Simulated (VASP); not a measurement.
# Ta4H3 (Im-3m) in VASP: relaxation of cell and atoms with PBE

Aim: the relaxation of cell and atoms of Ta4H3 with PBE.

Everything below comes from runs of VASP 6.6.1. Logs are shortened: lines on timing, memory, paths and dates and some standing lists are left out, and cuts for length are marked.

### 1 The cell of the first run

Symmetry: Im-3m, No. 229, cubic system. The conventional cell has a = 5.863 Å, b = 5.863 Å, c = 5.863 Å, α = 90.00°, β = 90.00°, γ = 90.00°. Ta (site symmetry -3m) has 6 H at 2.54 Å and 6 Ta at 2.93 Å within 3.4 Å. H (site symmetry 4/mmm) has 8 Ta at 2.54 Å and 4 H at 2.93 Å within 3.4 Å.

The cell was generated, and may not be a known phase.

### 2 Relaxation of cell and atoms, PBE

File INCAR:

```
SYSTEM = Ta4H3
  PREC = Accurate
  ENCUT = 500
  EDIFF = 1E-7
  ISMEAR = 0
  SIGMA = 0.2
  LREAL = .FALSE.
  LASPH = .TRUE.
  NELM = 120
  ALGO = Normal
  ISIF = 3
  LWAVE = .FALSE.
  LCHARG = .FALSE.
  GGA = PE
  IBRION = 2
  NSW = 36
  EDIFFG = -0.08
  GGA_COMPAT = .FALSE.
  NELMIN = 4
```

File KPOINTS:

```
Automatic mesh
0
G
  4 4 4
  0 0 0
```

File POSCAR:

```
Ta4H3
1.0
   -2.9313672300      2.9313672300      2.9313672300
    2.9313672300     -2.9313672300      2.9313672300
    2.9313672300      2.9313672300     -2.9313672300
Ta H
4 3
Direct
    0.5000000000      0.5000000000      0.5000000000
    0.0000000000      0.0000000000      0.5000000000
    0.0000000000      0.5000000000      0.0000000000
    0.5000000000      0.0000000000      0.0000000000
    0.0000000000      0.5000000000      0.5000000000
    0.5000000000      0.0000000000      0.5000000000
    0.5000000000      0.5000000000      0.0000000000
```

Potentials or basis: VASP PAW PBE potentials, release 64 (Ta_pv, H).

Launch:

```sh
> cat potpaw_PBE.64/Ta_pv/POTCAR potpaw_PBE.64/H/POTCAR > POTCAR
> mpirun -np 1 vasp_std > vasp.out
```

OUTCAR:

```text
SYSTEM = Ta4H3
   PREC = Accurate
   ENCUT = 500
   EDIFF = 1E-7
   ISMEAR = 0
   LREAL = .FALSE.
   LASPH = .TRUE.
   NELM = 120
   ISIF = 3
   GGA = PE
   IBRION = 2
   NSW = 36
   EDIFFG = -0.08
   NELMIN = 4

 ion  position               nearest neighbor table
   1  0.500  0.500  0.500-   2 2.93   3 2.93   4 2.93   4 2.93   3 2.93   2 2.93
   2  0.000  0.000  0.500-   1 2.93   3 2.93   4 2.93   3 2.93   4 2.93   1 2.93
   3  0.000  0.500  0.000-   1 2.93   2 2.93   4 2.93   2 2.93   1 2.93   4 2.93
   4  0.500  0.000  0.000-   1 2.93   2 2.93   3 2.93   1 2.93   2 2.93   3 2.93
   5  0.000  0.500  0.500-
   6  0.500  0.000  0.500-
   7  0.500  0.500  0.000-

  LATTYP: Found a body centered cubic cell.
 ALAT       =     5.8627344600

  Lattice vectors:

 A1 = (  -2.9313672300,   2.9313672300,   2.9313672300)
 A2 = (   2.9313672300,  -2.9313672300,   2.9313672300)
 A3 = (   2.9313672300,   2.9313672300,  -2.9313672300)

Analysis of symmetry for initial positions (statically):
=====================================================================
 Subroutine PRICEL returns:
 Original cell was already a primitive cell.

 Routine SETGRP: Setting up the symmetry group for a
 body centered cubic supercell.

 Subroutine GETGRP returns: Found 48 space group operations
 (whereof 48 operations were pure point group operations)
 out of a pool of 48 trial point group operations.

The static configuration has the point symmetry O_h .

Analysis of symmetry for dynamics (positions and initial velocities):
=====================================================================
 Subroutine PRICEL returns:
 Original cell was already a primitive cell.

 Routine SETGRP: Setting up the symmetry group for a
 body centered cubic supercell.

 Subroutine GETGRP returns: Found 48 space group operations
 (whereof 48 operations were pure point group operations)
 out of a pool of 48 trial point group operations.

The dynamic configuration has the point symmetry O_h .

 Subroutine INISYM returns: Found 48 space group operations
 (whereof 48 operations are pure point group operations),
 and found     1 'primitive' translations

----------------------------------------------------------------------------------------

                                     Primitive cell

  volume of cell :     100.7559

  direct lattice vectors                    reciprocal lattice vectors
    -2.931367230  2.931367230  2.931367230     0.000000000  0.170568871  0.170568871
     2.931367230 -2.931367230  2.931367230     0.170568871  0.000000000  0.170568871
     2.931367230  2.931367230 -2.931367230     0.170568871  0.170568871  0.000000000

  length of vectors
     5.077276978  5.077276978  5.077276978     0.241220811  0.241220811  0.241220811

  position of ions in fractional coordinates (direct lattice)
     0.500000000  0.500000000  0.500000000
     0.000000000  0.000000000  0.500000000
     0.000000000  0.500000000  0.000000000
     0.500000000  0.000000000  0.000000000
     0.000000000  0.500000000  0.500000000
     0.500000000  0.000000000  0.500000000
     0.500000000  0.500000000  0.000000000

  ion indices of the primitive-cell ions
   primitive index   ion index
                 1           1
                 2           2
                 3           3
                 4           4
                 5           5
                 6           6
                 7           7

----------------------------------------------------------------------------------------

 KPOINTS: Automatic mesh

Automatic generation of k-mesh.
 Grid dimensions read from file:
 generate k-points for:    4    4    4

 Generating k-lattice:

  Cartesian coordinates                     Fractional coordinates (reciprocal lattice)
     0.000000000  0.042642218  0.042642218     0.250000000  0.000000000  0.000000000
     0.042642218  0.000000000  0.042642218     0.000000000  0.250000000  0.000000000
     0.042642218  0.042642218  0.000000000     0.000000000  0.000000000  0.250000000

  Length of vectors
     0.060305203  0.060305203  0.060305203

  Shift w.r.t. Gamma in fractional coordinates (k-lattice)
     0.000000000  0.000000000  0.000000000

 Subroutine IBZKPT returns following result:
 ===========================================

 Found      8 irreducible k-points:

 Following reciprocal coordinates:
            Coordinates               Weight
  0.000000  0.000000  0.000000      1.000000
  0.250000  0.000000  0.000000     12.000000
  0.500000  0.000000  0.000000      6.000000
  0.250000  0.250000  0.000000     24.000000
  0.250000  0.250000  0.250000      2.000000
 -0.250000  0.250000  0.250000      6.000000
  0.500000  0.500000  0.250000     12.000000
  0.500000  0.500000  0.500000      1.000000
   k-points           NKPTS =      8   k-points in BZ     NKDIM =      8   number of bands    NBANDS=     28
   number of dos      NEDOS =    301   number of ions     NIONS =      7
   total plane-waves  NPLWV =  64000
   dimension x,y,z NGX =    40 NGY =   40 NGZ =   40
   dimension x,y,z NGXF=    80 NGYF=   80 NGZF=   80
   ions per type =               4   3
   NGX,Y,Z   is equivalent  to a cutoff of  13.10, 13.10, 13.10 a.u.
   NGXF,Y,Z  is equivalent  to a cutoff of  26.19, 26.19, 26.19 a.u.
 SYSTEM =  Ta4H3
   PREC   = accura    normal or accurate (medium, high low for compatibility)
   ISTART =      0    job   : 0-new  1-cont  2-samecut
   ICHARG =      2    charge: 1-file 2-atom 10-const
   ISPIN  =      1    spin polarized calculation?
   LNONCOLLINEAR =      F non collinear calculations
   LSORBIT =      F    spin-orbit coupling
   LASPH  =      T    aspherical Exc in radial PAW
   ENCUT  =  500.0 eV  36.75 Ry    6.06 a.u.   9.26  9.26  9.26*2*pi/ulx,y,z
   NELM   =    120;   NELMIN=  4; NELMDL= -5     # of ELM steps
   EDIFF  = 0.1E-06   stopping-criterion for ELM
   LREAL  =      F    real-space projection
   EDIFFG = -.8E-01   stopping-criterion for IOM
   NSW    =     36    number of steps for IOM
   IBRION =      2    ionic relax: 0-MD 1-quasi-New 2-CG
   NFREE  =      1    steps in history (QN), initial steepest desc. (CG)
   ISIF   =      3    stress and relaxation
   ISYM   =      2    0-nonsym 1-usesym 2-fastsym
   POTIM  = 0.5000    time-step for ionic-motion
   TEBEG  =    0.0;   TEEND  =   0.0 temperature during run
   PSTRESS=    0.0 pullay stress
   NELECT =      47.0000    total number of electrons
   NUPDOWN=      -1.0000    fix difference up-down
   EMIN   =  10.00;   EMAX   =-10.00  energy-range for DOS
   EFERMI =   0.00;   METHOD = LEGACY
   ISMEAR =     0;   SIGMA  =   0.20  broadening in eV -4-tet -1-fermi 0-gaus
   EFERMI_NEDOS =   21; number of points for ismear=-14 and -15
   IALGO  =     38    algorithm
   IMIX   =      4    mixing-type and parameters
     AMIX     =   0.40;   BMIX     =  1.00
     AMIX_MAG =   1.60;   BMIX_MAG =  1.00
  volume/ion in A,a.u.               =      14.39        97.13
  Fermi-wavevector in a.u.,A,eV,Ry     =   1.269650  2.399290 21.932730  1.612010
  Thomas-Fermi vector in A             =   2.402679
   LORBIT       =      0    0 simple, 1 ext, 2 COOP (PROOUT), +10 PAW based schemes
   GGA     = PE    functional components
   LHFCALC =     F    Hartree Fock is set to
   AEXX    =    0.0000 exact exchange contribution
   IVDW    =     0    specifies the selected vdW correction
   LEPSILON=     F    determine dielectric tensor
   LRPA    =     F    only Hartree local field effects (RPA)
 conjugate gradient relaxation of ions
 non-spin polarized calculation
 Gauss-broadening in eV      SIGMA  =   0.20
  energy-cutoff  :      500.00
  volume of cell :      100.76
 maximum number of plane-waves:      2587
 NGX is ok and might be reduce to    40

--------------------------------------- Ionic step        1  -------------------------------------------

 number of electron      46.9999994 magnetization

 Free energy of the ion-electron system (eV)
  ---------------------------------------------------
  ext. energy  EPLUGINS =         0.00000000
  ---------------------------------------------------
  free energy    TOTEN  =       -51.87814044 eV

  energy without entropy =      -51.84277105  energy(sigma->0) =      -51.86045575

------------------------ aborting loop because EDIFF is reached ----------------------------------------

  FORCE on cell =-STRESS in cart. coord.  units (eV):
  Direction    XX          YY          ZZ          XY          YZ          ZX
  --------------------------------------------------------------------------------------
  -------------------------------------------------------------------------------------
  Total      -12.3103005    -12.3103005    -12.3103005     -0.0000000     -0.0000000     -0.0000000
  in kB     -195.7530598   -195.7530598   -195.7530598     -0.0000000     -0.0000000     -0.0000000
  external PRESSURE =    -195.7530598 kB  Pullay stress =       0.0000000 kB

 VOLUME and BASIS-vectors are now :
 -----------------------------------------------------------------------------
  energy-cutoff  :      500.00
  volume of cell :      100.76
      direct lattice vectors                 reciprocal lattice vectors
    -2.931367230  2.931367230  2.931367230     0.000000000  0.170568871  0.170568871
     2.931367230 -2.931367230  2.931367230     0.170568871  0.000000000  0.170568871
     2.931367230  2.931367230 -2.931367230     0.170568871  0.170568871  0.000000000
[... 42 lines left out ...]
 POSITION                                       TOTAL-FORCE (eV/Angst)
 -----------------------------------------------------------------------------------
      1.34133      1.34133      1.34133        -0.000000     -0.000000      0.000000
      4.02400     -1.34133      1.34133         0.000000     -0.000000      0.000000
      1.34133      4.02400      1.34133         0.000000     -0.000000      0.000000
     -1.34133      1.34133      1.34133        -0.000000      0.000000     -0.000000
      0.00000      2.68267      2.68267        -0.000000      0.000000     -0.000000
      2.68267      0.00000      2.68267        -0.000000      0.000000     -0.000000
      0.00000      0.00000      2.68267        -0.000000      0.000000     -0.000000
 -----------------------------------------------------------------------------------
    total drift:                                0.000000     -0.000000      0.000000

  FREE ENERGIE OF THE ION-ELECTRON SYSTEM (eV)
  ---------------------------------------------------
  free  energy   TOTEN  =       -52.3567770254 eV

  energy  without entropy=      -52.2909968014  energy(sigma->0) =      -52.32388691

--------------------------------------- Ionic step        3  -------------------------------------------

 number of electron      46.9999996 magnetization

 Free energy of the ion-electron system (eV)
  ---------------------------------------------------
  ext. energy  EPLUGINS =         0.00000000
  ---------------------------------------------------
  free energy    TOTEN  =       -52.90990892 eV

  energy without entropy =      -52.86409137  energy(sigma->0) =      -52.88700014

 E-fermi :   5.5356     XC(G=0): -12.0623

 val. band max:        5.4850043452   @ k =   0.2500   0.0000   0.0000
 cond. band min:       5.7366324478   @ k =   0.2500   0.0000   0.0000
 fundamental gap:      0.2516281026
 Fermi energy:         5.5356055527

 k-point     1 :       0.0000    0.0000    0.0000
  band No.  band energies     occupation
      1     -29.4507      2.00000
      2     -29.4507      2.00000
      3     -29.4507      2.00000
      4     -29.3970      2.00000
      5     -29.3970      2.00000
      6     -29.3970      2.00000
[... 20 lines left out ...]
     27       7.9183      0.00000
[... 238 lines left out ...]
 POSITION                                       TOTAL-FORCE (eV/Angst)
 -----------------------------------------------------------------------------------
      1.39082      1.39082      1.39082         0.000000     -0.000000     -0.000000
      1.39082      1.39082     -1.39082         0.000000     -0.000000     -0.000000
      1.39082     -1.39082      1.39082         0.000000      0.000000     -0.000000
     -1.39082      1.39082      1.39082        -0.000000     -0.000000      0.000000
      2.78164      0.00000      0.00000         0.000000     -0.000000      0.000000
      0.00000      2.78164      0.00000        -0.000000     -0.000000      0.000000
      0.00000      0.00000      2.78164         0.000000      0.000000      0.000000
 -----------------------------------------------------------------------------------
    total drift:                                0.000000     -0.000000      0.000000

  FREE ENERGIE OF THE ION-ELECTRON SYSTEM (eV)
  ---------------------------------------------------
  free  energy   TOTEN  =       -52.9099089224 eV

  energy  without entropy=      -52.8640913665  energy(sigma->0) =      -52.88700014

 reached required accuracy - stopping structural energy minimisation
```

Run time: 92 s. Hardware: 1 thread of Intel Xeon 8481C, shared host; peak memory 0.24 GiB.

Results:

```
Free energy                           : -52.9099 eV
Relaxed volume                        : 12.30 Å³/atom
Relaxed cell                          : a = 4.818 Å, b = 4.818 Å, c = 4.818 Å, α = 109.47°, β = 109.47°, γ = 109.47°
Space group after relaxing (to 0.1 Å) : Im-3m (No. 229)
Energy gained by relaxing             : 147.4 meV/atom
Ionic steps                           : 3
Pressure after relaxing               : -0.3 GPa
Band gap on the k mesh                : zero (an odd number of electrons rules out a gap without spin polarisation)
```

The path:
```csv
step,energy change (eV),largest force (eV/Å),pressure (GPa),volume (Å³)
1,0.0000,0.0000,-19.58,100.76
2,-0.4786,0.0000,22.14,77.23
3,-1.0318,0.0000,-0.28,86.09
```

Final structure:
```xyz
7
Lattice="-2.7816 2.7816 2.7816 2.7816 -2.7816 2.7816 2.7816 2.7816 -2.7816" Properties=species:S:1:pos:R:3 pbc="T T T"
Ta    1.3908    1.3908    1.3908
Ta    1.3908    1.3908   -1.3908
Ta    1.3908   -1.3908    1.3908
Ta   -1.3908    1.3908    1.3908
H     2.7816    0.0000    0.0000
H     0.0000    2.7816    0.0000
H     0.0000    0.0000    2.7816
```

Levels at points of the mesh, in eV from the Fermi level:
```
           k point  band 22  band 23  band 24  band 25  band 26  band 27
(0.00, 0.00, 0.00)     2.25     2.25     2.25     2.38     2.38     2.38
(0.50, 0.00, 0.00)    -1.28    -0.62    -0.54     0.76     0.88     0.90
(0.50, 0.50, 0.50)    -2.17    -2.17    -2.17     1.31     1.31     1.31
```

Caveat: the k points lie up to 0.40 Å⁻¹ apart in the final cell, too coarse for converged energies and pressures of a metal; spin-orbit coupling is left out, which moves the levels of the heavy elements; an odd number of electrons without spin polarisation forces a metal; a magnetic or distorted state may lie lower.

The gap in the log of VASP goes by the Fermi energy; the results here count the filled bands.